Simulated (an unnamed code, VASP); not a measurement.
**Ta2N in VASP and in the unnamed code**

```
N Ta
1.0
     3.08993    0.00000    0.00000
    -1.54496    2.67596    0.00000
     0.00000    0.00000   18.34390
N Ta
1 2
Cartesian
  0.0000 0.0000 9.1720
  0.0000 1.7840 10.3439
  1.5450 0.8920 8.0000
```

Alike in both runs: task single point; functional PBE; k mesh 15 × 15 × 1; occupations fermi-dirac, width 0.05 eV; non-collinear spin, spin-orbit coupling.

|  | VASP | unnamed code |
| --- | --- | --- |
| version | VASP 6.6.1 | unnamed code |
| potentials or method | VASP PAW PBE potentials, release 64 (N, Ta_pv), cutoff 520 eV | all-electron LAPW |

The unnamed code gave:

* rms of the force components (eV/Å): 0.003

Task: Which values does VASP return?

Result: rms of the force components (eV/Å): 0.026.

Atom by atom the forces differ by 0.023 eV/Å (rms over components). The unnamed code ran all-electron here, and VASP with PAW potentials.

Cost of the runs:

|  | VASP | unnamed code |
| --- | --- | --- |
| wall time | not given | 8.9 min |
| run on | 1 core | 1 thread |
| processor | Intel Xeon 8259CL | Intel Xeon 6975P-C (Granite Rapids) |
| launch command | `mpirun -np 1 vasp_ncl > vasp.out` | `dft run input.yaml --threads 1 --pin off --max-ram 3584MiB --backend cpu --events-out ev --progress --plain --runs-dir out` |

Each run was timed once on a host shared with other jobs, which can slow it. A run may also have computed things that aren't shown. The unnamed code was a development build.
